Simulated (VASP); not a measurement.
Runs of VASP 6.6.1 on Ti. The structure is that of space group P6/mmm (No. 191), or close to it. The cells are those of the table. This isn't the form of Ti at room conditions, which is hcp.

```csv
cell,gap on the mesh (eV),pressure (GPa)
"a = 4.488, b = 4.488, c = 3.134 Å, angles 90.0, 90.0, 120.0°, 3 atoms",none,-9.7
"a = 4.461, b = 4.461, c = 2.462 Å, angles 90.0, 90.0, 120.0°, 3 atoms",none,(a)
"a = 4.407, b = 4.407, c = 2.664 Å, angles 90.0, 90.0, 120.0°, 3 atoms",none,13.7
"a = 4.650, b = 4.650, c = 3.067 Å, angles 90.0, 90.0, 120.0°, 3 atoms",none,(b)
"a = 4.569, b = 4.569, c = 2.731 Å, angles 90.0, 90.0, 120.0°, 3 atoms",none,0.1
```

Alike in all rows: task single point; level PBEsol; potentials or basis VASP PAW PBE potentials, release 64 (Ti_sv); no spin polarisation; k mesh 12 × 12 × 14; cutoff (eV) 550; smearing gaussian 0.15 eV.

Estimate the missing entries.

(a) 23.7; (b) -13.6.

Caveats: the PAW data sets were made with another functional, which shifts forces and pressure a little; the stress differs along the axes, from -20 to -4 GPa (at least some runs); the stress differs along the axes, from 19 to 33 GPa (at least some runs); the stress differs along the axes, from 11 to 18 GPa (at least some runs); the stress differs along the axes, from -20 to -11 GPa (at least some runs); the stress differs along the axes, from -2 to 5 GPa (at least some runs).

A gap of «none» marks levels without a gap at the run's occupations.

Timing: 5 timed runs behind this (PBEsol single point; inputs of 3 atoms) took 82 s to 2.1 min of wall time each (median 92 s), on 4 MPI ranks of various AMD EPYC and Intel Xeon processors. Launch command: `mpirun -np 4 vasp_std > vasp.out`. The hosts were shared, so the times are rough.
